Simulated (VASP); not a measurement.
Set up this calculation in VASP 6.6.1, as the native input.

```yaml
Task: single point
Functional: PBEsol
Potentials_or_basis: VASP PAW PBE potentials, release 64 (Ga_d, N, As)
Cutoff: 600 eV
k_mesh: 6 × 6 × 6
Occupations: gaussian, width 0.1 eV
Spin: no spin polarisation
Dipole_correction: no
Further_INCAR_settings: ALGO = Normal; EDIFF = 1e-06; NBANDS = 46
```

The structure of Ga2AsN lies in POSCAR:

```
Ga2AsN
1.0
    0.0000000000      2.5382500000      2.5382500000
    2.5382500000      0.0000000000      2.5382500000
   10.1530000000     10.1530000000      0.0000000000
Ga N As
4 2 2
Direct
    0.0000000000      0.0000000000      0.0000000000
    0.0000000000      0.0000000000      0.2500000000
    0.0000000000      0.0000000000      0.5000000000
    0.0000000000      0.0000000000      0.7500000000
    0.2500000000      0.2500000000      0.0625000000
    0.2500000000      0.2500000000      0.3125000000
    0.2500000000      0.2500000000      0.5625000000
    0.2500000000      0.2500000000      0.8125000000
```

One way to write it, as run:

INCAR

```
ALGO     = Normal         # electronic algorithm
EDIFF    = 1E-6           # SCF threshold, eV
ENCUT    = 600            # plane-wave cutoff, eV
GGA      = PS             # functional
GGA_COMPAT= False        
ISIF     = 2              # what is computed and relaxed
ISMEAR   = 0              # smearing method
LASPH    = True           # aspherical terms in the spheres
LCHARG   = False          # write CHGCAR
LREAL    = False          # projectors in reciprocal space
LWAVE    = False          # write WAVECAR
NBANDS   = 46             # bands
NELM     = 120            # most SCF steps
PREC     = Accurate       # precision mode
SIGMA    = 0.1            # smearing width, eV
```

KPOINTS

```
k-points
0
Gamma
  6 6 6
```

Potentials or basis: VASP PAW PBE potentials, release 64 (Ga_d, N, As).

Run with:

```bash
$ cat potpaw_PBE.64/Ga_d/POTCAR potpaw_PBE.64/N/POTCAR potpaw_PBE.64/As/POTCAR > POTCAR
$ mpirun -np 1 vasp_std > vasp.out
```

It gave:

| Item | Value |
| --- | --- |
| Pressure | 8.5 GPa |
| Largest force | 4.775 eV/Å |
| Band gap on the k mesh | zero (filled and empty bands touch) |

Caveat: the cell stands under pressure; semilocal functionals underestimate gaps, so a narrow gap can read as zero; the PAW data sets were made with another functional, which shifts forces and pressure a little.

It took 11 min on 1 thread of AMD EPYC 7R13, on a shared host, peak memory 0.41 GiB.
